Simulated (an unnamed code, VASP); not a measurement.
## Pd: VASP beside the unnamed code

INCAR

```
PREC = Accurate
ENCUT = 540
EDIFF = 1E-7
ISMEAR = -1
SIGMA = 0.1
LREAL = False
LASPH = True
NELM = 120
ALGO = Normal
ISIF = 3
LWAVE = False
LCHARG = False
GGA = CA
IBRION = 2
NSW = 80
EDIFFG = -0.01
GGA_COMPAT = False
NELMIN = 4
```

File KPOINTS:

```
regular mesh
0
Gamma
  10 10 10
```

File POSCAR:

```
Pd
1.0
    0.0000000000      2.7082278367      2.7082278367
    2.7082278367      0.0000000000      2.7082278367
    2.7082278367      2.7082278367      0.0000000000
Pd
2
Direct
    0.1250000000      0.1250000000      0.1250000000
    0.8750000000      0.8750000000      0.8750000000
```

Input for the unnamed code:

```yaml
crystal:
  lattice:
    - [0.0, 2.7082278367, 2.7082278367]
    - [2.7082278367, 0.0, 2.7082278367]
    - [2.7082278367, 2.7082278367, 0.0]
  atoms:
    - { symbol: Pd, position: [0.125, 0.125, 0.125] }
    - { symbol: Pd, position: [0.875, 0.875, 0.875] }
hamiltonian:
  xc: lda
  pseudopotentials:
    kind: paw
    paw:
      Pd: "pseudopotentials/Pd.paw"
basis:
  ecutwfc: 420
  fft_grid_basis: typed
kpoints:
  mp_grid: { grid: [10, 10, 10], shift: [0, 0, 0] }
magnetization:
  spin_polarized: false
scf:
  occupations: { method: fermi_dirac, width: 0.1 }
relax:
  max_steps: 60
  f_tol: 0.01
  cell: {}
output:
  write_density: true
  write_potential: true
  elf: true
  volumetric_format: npy
```

Alike in both runs: task relaxation of cell and atoms; functional LDA; k mesh 10 × 10 × 10; occupations fermi-dirac, width 0.1 eV; no spin polarisation.

```csv
,VASP,unnamed code
version,VASP 6.6.1,unnamed code
potentials or method,"VASP PAW LDA potentials, release 64 (Pd_sv_GW), cutoff 540 eV","plane waves (420 eV) with PAW, scalar-relativistic"
valence electrons in the cell,36,36
```

|  | VASP | unnamed code | unnamed code less VASP |
| --- | --- | --- | --- |
| relaxed volume (Å³/atom) | 21.76 | 22.17 | +0.405 |
| relaxed cell length with the largest relative difference (Å) | 3.948 | 3.973 | +0.0244 |

LDA's correlation is that of Perdew and Zunger in VASP and of Perdew and Wang (1992) in the unnamed code.
